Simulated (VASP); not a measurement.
# YbSe in VASP: relaxation of the atoms with PBEsol

Aim: the relaxation of the atoms of YbSe with PBEsol.

Program: VASP 6.6.1. These are calculated values, not measurements. Logs are shortened: lines on timing, memory, paths and dates and some standing lists are left out, and cuts for length are marked.

## (1) The cell of the first run

The cell holds a slab with vacuum, 8 atoms: a = 4.051 Å, b = 4.051 Å, c = 23.594 Å, α = 90.00°, β = 90.00°, γ = 90.00°.

## (2) Relaxation of the atoms, PBEsol

File INCAR:

```
  ALGO = Normal
  DIPOL = 0.5 0.5 0.500
  EDIFF = 1E-6
  EDIFFG = -0.02
  ENCUT = 520
  GGA = PS
  IBRION = 2
  IDIPOL = 3
  ISIF = 2
  ISMEAR = 0
  KPAR = 4
  LASPH = T
  LCHARG = F
  LDIPOL = T
  LREAL = F
  LWAVE = F
  NELM = 80
  NSW = 80
  PREC = Accurate
  SIGMA = 0.1
```

File KPOINTS:

```
k-points
0
Gamma
  9 9 1
```

File POSCAR:

```
YbSe
1.0
    4.0510363914      0.0000000000      0.0000000000
    0.0000000000      4.0510363914      0.0000000000
    0.0000000000      0.0000000000     23.5935459095
Yb Se
4 4
Direct
    0.0000000000      0.0000000000      0.3178835445
    0.5000000000      0.5000000000      0.4392945148
    0.0000000000      0.0000000000      0.5607054852
    0.5000000000      0.5000000000      0.6821164555
    0.5000000000      0.5000000000      0.3178835445
    0.0000000000      0.0000000000      0.4392945148
    0.5000000000      0.5000000000      0.5607054852
    0.0000000000      0.0000000000      0.6821164555
```

Potentials or basis: VASP PAW PBE potentials, release 64 (Yb, Se).

Started as:

```bash
$ cat potpaw_PBE.64/Yb/POTCAR potpaw_PBE.64/Se/POTCAR > POTCAR
$ mpirun -np 4 vasp_std > vasp.out
```

OUTCAR:

```text
EDIFF = 1E-6
   EDIFFG = -0.02
   ENCUT = 520
   GGA = PS
   IBRION = 2
   ISIF = 2
   ISMEAR = 0
   LASPH = T
   LREAL = F
   NELM = 80
   NSW = 80
   PREC = Accurate

 ion  position               nearest neighbor table
   1  0.000  0.000  0.318-   6 2.86   5 2.86   5 2.86   5 2.86   5 2.86
   2  0.500  0.500  0.439-   5 2.86   6 2.86   6 2.86   6 2.86   6 2.86   7 2.86
   3  0.000  0.000  0.561-   8 2.86   7 2.86   7 2.86   7 2.86   7 2.86   6 2.86
   4  0.500  0.500  0.682-   7 2.86   8 2.86   8 2.86   8 2.86   8 2.86
   5  0.500  0.500  0.318-   2 2.86   1 2.86   1 2.86   1 2.86   1 2.86
   6  0.000  0.000  0.439-   1 2.86   2 2.86   2 2.86   2 2.86   2 2.86   3 2.86
   7  0.500  0.500  0.561-   4 2.86   3 2.86   3 2.86   3 2.86   3 2.86   2 2.86
   8  0.000  0.000  0.682-   3 2.86   4 2.86   4 2.86   4 2.86   4 2.86

  LATTYP: Found a simple tetragonal cell.
 ALAT       =     4.0510363914
 C/A-ratio  =     5.8240765152

  Lattice vectors:

 A1 = (   4.0510363914,   0.0000000000,   0.0000000000)
 A2 = (   0.0000000000,   4.0510363914,   0.0000000000)
 A3 = (   0.0000000000,   0.0000000000,  23.5935459095)

Analysis of symmetry for initial positions (statically):
=====================================================================
 Subroutine PRICEL returns:
 Original cell was already a primitive cell.

 Routine SETGRP: Setting up the symmetry group for a
 simple tetragonal supercell.

 Subroutine GETGRP returns: Found 16 space group operations
 (whereof  8 operations were pure point group operations)
 out of a pool of 16 trial point group operations.

The static configuration has the point symmetry C_4v.
 The point group associated with its full space group is D_4h.

Analysis of symmetry for dynamics (positions and initial velocities):
=====================================================================
 Subroutine PRICEL returns:
 Original cell was already a primitive cell.

 Routine SETGRP: Setting up the symmetry group for a
 simple tetragonal supercell.

 Subroutine GETGRP returns: Found 16 space group operations
 (whereof  8 operations were pure point group operations)
 out of a pool of 16 trial point group operations.

The dynamic configuration has the point symmetry C_4v.
 The point group associated with its full space group is D_4h.

 Subroutine INISYM returns: Found 16 space group operations
 (whereof  8 operations are pure point group operations),
 and found     1 'primitive' translations

----------------------------------------------------------------------------------------

                                     Primitive cell

  volume of cell :     387.1912

  direct lattice vectors                    reciprocal lattice vectors
     4.051036391  0.000000000  0.000000000     0.246850411  0.000000000  0.000000000
     0.000000000  4.051036391  0.000000000     0.000000000  0.246850411  0.000000000
     0.000000000  0.000000000 23.593545910     0.000000000  0.000000000  0.042384473

  length of vectors
     4.051036391  4.051036391 23.593545910     0.246850411  0.246850411  0.042384473

  position of ions in fractional coordinates (direct lattice)
     0.000000000  0.000000000  0.317883544
     0.500000000  0.500000000  0.439294515
     0.000000000  0.000000000  0.560705485
     0.500000000  0.500000000  0.682116456
     0.500000000  0.500000000  0.317883544
     0.000000000  0.000000000  0.439294515
     0.500000000  0.500000000  0.560705485
     0.000000000  0.000000000  0.682116456

  ion indices of the primitive-cell ions
   primitive index   ion index
                 1           1
                 2           2
                 3           3
                 4           4
                 5           5
                 6           6
                 7           7
                 8           8

----------------------------------------------------------------------------------------

 KPOINTS: k-points

Automatic generation of k-mesh.
 Grid dimensions read from file:
 generate k-points for:    9    9    1

 Generating k-lattice:

  Cartesian coordinates                     Fractional coordinates (reciprocal lattice)
     0.027427823  0.000000000  0.000000000     0.111111111  0.000000000  0.000000000
     0.000000000  0.027427823  0.000000000     0.000000000  0.111111111  0.000000000
     0.000000000  0.000000000  0.042384473     0.000000000  0.000000000  1.000000000

  Length of vectors
     0.027427823  0.027427823  0.042384473

  Shift w.r.t. Gamma in fractional coordinates (k-lattice)
     0.000000000  0.000000000  0.000000000

 Subroutine IBZKPT returns following result:
 ===========================================

 Found     15 irreducible k-points:

 Following reciprocal coordinates:
            Coordinates               Weight
  0.000000  0.000000  0.000000      1.000000
  0.111111  0.000000  0.000000      4.000000
  0.222222  0.000000  0.000000      4.000000
  0.333333  0.000000  0.000000      4.000000
  0.444444  0.000000  0.000000      4.000000
  0.111111  0.111111  0.000000      4.000000
  0.222222  0.111111  0.000000      8.000000
  0.333333  0.111111  0.000000      8.000000
  0.444444  0.111111  0.000000      8.000000
  0.222222  0.222222  0.000000      4.000000
  0.333333  0.222222  0.000000      8.000000
  0.444444  0.222222  0.000000      8.000000
  0.333333  0.333333  0.000000      4.000000
  0.444444  0.333333  0.000000      8.000000
  0.444444  0.444444  0.000000      4.000000
   k-points           NKPTS =     15   k-points in BZ     NKDIM =     15   number of bands    NBANDS=     72
   number of dos      NEDOS =    301   number of ions     NIONS =      8
   total plane-waves  NPLWV = 162000
   dimension x,y,z NGX =    30 NGY =   30 NGZ =  180
   dimension x,y,z NGXF=    60 NGYF=   60 NGZF=  360
   ions per type =               4   4
   NGX,Y,Z   is equivalent  to a cutoff of  12.31, 12.31, 12.68 a.u.
   NGXF,Y,Z  is equivalent  to a cutoff of  24.62, 24.62, 25.37 a.u.
 SYSTEM =  unknown system
   PREC   = accura    normal or accurate (medium, high low for compatibility)
   ISTART =      0    job   : 0-new  1-cont  2-samecut
   ICHARG =      2    charge: 1-file 2-atom 10-const
   ISPIN  =      1    spin polarized calculation?
   LNONCOLLINEAR =      F non collinear calculations
   LSORBIT =      F    spin-orbit coupling
   LASPH  =      T    aspherical Exc in radial PAW
   ENCUT  =  520.0 eV  38.22 Ry    6.18 a.u.   7.53  7.53 43.87*2*pi/ulx,y,z
   NELM   =     80;   NELMIN=  2; NELMDL= -5     # of ELM steps
   EDIFF  = 0.1E-05   stopping-criterion for ELM
   LREAL  =      F    real-space projection
   EDIFFG = -.2E-01   stopping-criterion for IOM
   NSW    =     80    number of steps for IOM
   IBRION =      2    ionic relax: 0-MD 1-quasi-New 2-CG
   NFREE  =      1    steps in history (QN), initial steepest desc. (CG)
   ISIF   =      2    stress and relaxation
   ISYM   =      2    0-nonsym 1-usesym 2-fastsym
   POTIM  = 0.5000    time-step for ionic-motion
   TEBEG  =    0.0;   TEEND  =   0.0 temperature during run
   PSTRESS=    0.0 pullay stress
   NELECT =     120.0000    total number of electrons
   NUPDOWN=      -1.0000    fix difference up-down
   EMIN   =  10.00;   EMAX   =-10.00  energy-range for DOS
   EFERMI =   0.00;   METHOD = LEGACY
   ISMEAR =     0;   SIGMA  =   0.10  broadening in eV -4-tet -1-fermi 0-gaus
   EFERMI_NEDOS =   21; number of points for ismear=-14 and -15
   IALGO  =     38    algorithm
   IMIX   =      4    mixing-type and parameters
     AMIX     =   0.40;   BMIX     =  1.00
     AMIX_MAG =   1.60;   BMIX_MAG =  1.00
  volume/ion in A,a.u.               =      48.40       326.61
  Fermi-wavevector in a.u.,A,eV,Ry     =   1.107882  2.093593 16.699818  1.227402
  Thomas-Fermi vector in A             =   2.244402
   LORBIT       =      0    0 simple, 1 ext, 2 COOP (PROOUT), +10 PAW based schemes
   GGA     = PS    functional components
   LHFCALC =     F    Hartree Fock is set to
   AEXX    =    0.0000 exact exchange contribution
   IVDW    =     0    specifies the selected vdW correction
   LEPSILON=     F    determine dielectric tensor
   LRPA    =     F    only Hartree local field effects (RPA)
 conjugate gradient relaxation of ions
 non-spin polarized calculation
 Gauss-broadening in eV      SIGMA  =   0.10
  energy-cutoff  :      520.00
  volume of cell :      387.19
 maximum number of plane-waves:     10473
 NGX is ok and might be reduce to    30

--------------------------------------- Ionic step        1  -------------------------------------------

 number of electron     120.0000032 magnetization

 Free energy of the ion-electron system (eV)
  ---------------------------------------------------
  ext. energy  EPLUGINS =         0.00000000
  ---------------------------------------------------
  free energy    TOTEN  =       -48.94544996 eV

  energy without entropy =      -48.90963976  energy(sigma->0) =      -48.92754486

------------------------ aborting loop EDIFF was not reached (unconverged)  ----------------------------

  FORCE on cell =-STRESS in cart. coord.  units (eV):
  Direction    XX          YY          ZZ          XY          YZ          ZX
  --------------------------------------------------------------------------------------
  -------------------------------------------------------------------------------------
  Total      -52.3714076    -52.3714076    -43.1905775      0.0000000      0.0000000      0.0000000
  in kB     -216.7101851   -216.7101851   -178.7203837      0.0000000      0.0000000      0.0000000
  external PRESSURE =    -204.0469180 kB  Pullay stress =       0.0000000 kB
[... 71 lines left out ...]
--------------------------------------- Ionic step        3  -------------------------------------------

 number of electron     120.0000026 magnetization

 E-fermi :  -1.0978     XC(G=0):  -6.0375

 val. band max:       -1.1414812392   @ k =   0.0000   0.0000   0.0000
 cond. band min:      -0.7978636007   @ k =   0.4444   0.4444   0.0000
 fundamental gap:      0.3436176385
 Fermi energy:        -1.0977767727

 k-point     1 :       0.0000    0.0000    0.0000
  band No.  band energies     occupation
      1     -54.1151      2.00000
      2     -54.1129      2.00000
      3     -52.5870      2.00000
      4     -52.5870      2.00000
      5     -25.9977      2.00000
      6     -25.9977      2.00000
[... 1149 lines left out ...]
  FREE ENERGIE OF THE ION-ELECTRON SYSTEM (eV)
  ---------------------------------------------------
  free  energy   TOTEN  =       -48.3209892532 eV

  energy  without entropy=      -48.3183547778  energy(sigma->0) =      -48.31967202

[... ionic steps 4 to 12 ...]

--------------------------------------- Ionic step       13  -------------------------------------------

 number of electron     120.0000041 magnetization

------------------------ aborting loop because EDIFF is reached ----------------------------------------
[... 73 lines left out ...]
  FREE ENERGIE OF THE ION-ELECTRON SYSTEM (eV)
  ---------------------------------------------------
  free  energy   TOTEN  =       -45.8395738189 eV

  energy  without entropy=      -45.8162902670  energy(sigma->0) =      -45.82793204

 dipolmoment           0.000000      0.000000      0.000000 electrons x Angstroem

--------------------------------------- Ionic step       15  -------------------------------------------

 number of electron     120.0000036 magnetization

 dipolmoment           0.000000      0.000000     -0.000000 electrons x Angstroem

 Free energy of the ion-electron system (eV)
  ---------------------------------------------------
  ext. energy  EPLUGINS =         0.00000000
  ---------------------------------------------------
  free energy    TOTEN  =       -45.83983544 eV

  energy without entropy =      -45.81661606  energy(sigma->0) =      -45.82822575

 E-fermi :   0.5979     XC(G=0):  -5.7512

 val. band max:        0.5618984021   @ k =   0.0000   0.0000   0.0000
 cond. band min:       0.6047679386   @ k =   0.0000   0.0000   0.0000
 fundamental gap:      0.0428695365
 Fermi energy:         0.5979431700

 k-point     1 :       0.0000    0.0000    0.0000
  band No.  band energies     occupation
      1     -51.0851      2.00000
      2     -51.0851      2.00000
      3     -50.9842      2.00000
      4     -50.9811      2.00000
      5     -23.6118      2.00000
      6     -23.6117      2.00000
[... 1114 lines left out ...]
     71       4.5638      0.00000
     72       4.6161      0.00000

------------------------ aborting loop because EDIFF is reached ----------------------------------------

 vacuum level on the upper side and lower side of the slab       (xc-potential included)        -0.019        -0.019

  FORCE on cell =-STRESS in cart. coord.  units (eV):
  Direction    XX          YY          ZZ          XY          YZ          ZX
  --------------------------------------------------------------------------------------
  -------------------------------------------------------------------------------------
  Total       -1.8376930     -1.8376930     -0.1515763      0.0000000      0.0000000      0.0000000
  in kB       -7.6042791     -7.6042791     -0.6272150      0.0000000      0.0000000      0.0000000
  external PRESSURE =      -5.2785910 kB  Pullay stress =       0.0000000 kB
[... 23 lines left out ...]
  FREE ENERGIE OF THE ION-ELECTRON SYSTEM (eV)
  ---------------------------------------------------
  free  energy   TOTEN  =       -45.8398354448 eV

  energy  without entropy=      -45.8166160575  energy(sigma->0) =      -45.82822575

 reached required accuracy - stopping structural energy minimisation

 vacuum level on the upper side and lower side of the slab         3.451         3.451
```

It took 3 h on 4 MPI ranks of Intel Xeon Platinum 8559C (Emerald Rapids), shared host; peak memory 0.69 GiB.

What came out:

```
Free energy                  : -45.8398 eV
Largest force after relaxing : 0.013 eV/Å
Band gap on the k mesh       : zero (bands 60 and 61 overlap by 0.05 eV)
```

Forces in eV/Å, atoms in the order of the input:
```
Yb   0.000  0.000  0.001
Yb   0.000  0.000  0.007
Yb   0.000  0.000 -0.007
Yb   0.000  0.000 -0.001
Se   0.000  0.000  0.008
Se   0.000  0.000  0.013
Se   0.000  0.000 -0.013
Se   0.000  0.000 -0.008
```

Final structure:
```yaml
crystal:
  lattice:
    - [4.05104, 0.00000, 0.00000]
    - [0.00000, 4.05104, 0.00000]
    - [0.00000, 0.00000, 23.59355]
  atoms:
    - { symbol: Yb, position: [0.00000, 0.00000, 0.32256] }
    - { symbol: Yb, position: [0.50000, 0.50000, 0.43811] }
    - { symbol: Yb, position: [0.00000, 0.00000, 0.56189] }
    - { symbol: Yb, position: [0.50000, 0.50000, 0.67744] }
    - { symbol: Se, position: [0.50000, 0.50000, 0.31371] }
    - { symbol: Se, position: [0.00000, 0.00000, 0.44046] }
    - { symbol: Se, position: [0.50000, 0.50000, 0.55954] }
    - { symbol: Se, position: [0.00000, 0.00000, 0.68629] }
```

Levels at points of the mesh, in eV from the Fermi level:
```tsv
k point	band 57	band 58	band 59	band 60	band 61	band 62	band 63	band 64
(0.00, 0.00, 0.00)	-0.09	-0.05	-0.05	-0.04	0.01	0.01	0.67	0.77
```

Caveat: the PAW data sets were made with another functional, which shifts forces and pressure a little; spin-orbit coupling is left out, which moves the levels of the heavy elements. Spin polarisation is off, so any magnetic state and its effect on volume and gap are missing.

The gap in the log of VASP goes by the Fermi energy; the results here count the filled bands.